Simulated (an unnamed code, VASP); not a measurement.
## CdSe in VASP and in the unnamed code

Contents of INCAR:

```
SYSTEM = CdSe
PREC     = Accurate       ! precision mode
ENCUT    = 520            ! plane-wave cutoff, eV
EDIFF    = 1E-7           ! SCF threshold, eV
ISMEAR   = 0              ! smearing method
SIGMA    = 0.05           ! smearing width, eV
LREAL    = .FALSE.        ! projectors in reciprocal space
LASPH    = .TRUE.         ! aspherical terms in the spheres
NELM     = 80             ! most SCF steps
ALGO     = Normal         ! electronic algorithm
ISIF     = 2              ! what is computed and relaxed
LWAVE    = .FALSE.        ! write WAVECAR
LCHARG   = .FALSE.        ! write CHGCAR
GGA      = PE             ! functional
NBANDS   = 16             ! bands
```

File KPOINTS:

```
regular mesh
0
G
  10 10 10
  0 0 0
```

File POSCAR:

```
CdSe
1.0
   -0.2272687163      3.2533354072      3.0984146735
    3.0984146735     -0.2272687163      3.0984146735
    2.8711459572      3.0260666909      0.0000000000
Cd Se
1 1
Direct
    0.0000000000      0.0000000000      0.0000000000
    0.7500000000      0.7500000000      0.7500000000
```

Input for the unnamed code:

```yaml
crystal:
  lattice:
    - [-0.2272687163, 3.2533354072, 3.0984146735]
    - [3.0984146735, -0.2272687163, 3.0984146735]
    - [2.8711459572, 3.0260666909, 0.0]
  atoms:
    - { symbol: Cd, position: [0.0, 0.0, 0.0] }
    - { symbol: Se, position: [0.75, 0.75, 0.75] }
basis:
  ecutwfc: 420
kpoints:
  mp_grid: { grid: [10, 10, 10] }
hamiltonian:
  xc: pbe
scf:
  occupations: { method: gaussian, width: 0.05 }
output:
  forces: true
  stress: true
  eigenvalues: true
```

Change from the starting cell: engineering shear strain xz -0.1467, normal strain along z +0.0500.

Alike in both runs: task single point; functional PBE; k mesh 10 × 10 × 10; occupations gaussian, width 0.05 eV; no spin polarisation.

|  | VASP | unnamed code |
| --- | --- | --- |
| version | VASP 6.6.1 | unnamed code |
| potentials or method | VASP PAW PBE potentials, release 64 (Cd, Se) | scalar-relativistic, plane waves, PAW |
| plane-wave cutoff (eV) | 520 | 420 |
| valence electrons in the cell | 18 | 36 |

|  | VASP | unnamed code | unnamed code less VASP |
| --- | --- | --- | --- |
| gap on the k mesh at the Fermi level (eV) | 0.36 | 0.37 | +0.004 |
| least direct gap on the mesh (eV) | 0.36 | 0.37 | +0.004 |
| pressure (GPa) | -0.5 | -0.7 | -0.23 |
| traceless stress, the component that is largest in VASP (GPa) | 4.62 | 4.50 | -0.115 |
| rms of the force components (eV/Å) | 0.329 | 0.312 | -0.0165 |

Atom by atom the forces differ by 0.017 eV/Å (rms over components). VASP's potentials hold 18 valence electrons a cell and the unnamed code's 36, so a difference there can come from the potentials and not from the codes.

Time and hardware:

|  | VASP | unnamed code |
| --- | --- | --- |
| wall time | not given | 12 s |
| run on | 1 core | 1 thread |
| processor | AMD EPYC 9R45 (Zen 5) | Intel Xeon 6975P-C (Granite Rapids) |
| launch command | `mpirun -np 1 vasp_std > vasp.out` | `dft run input.yaml --threads 1 --pin off --max-ram 2048MiB --backend cpu --events-out ev --progress --plain --runs-dir out` |

Each run was timed once on a host shared with other jobs, which can slow it. A time includes anything else that the run computed. The unnamed code was a development build. These times show the scale of the cost.
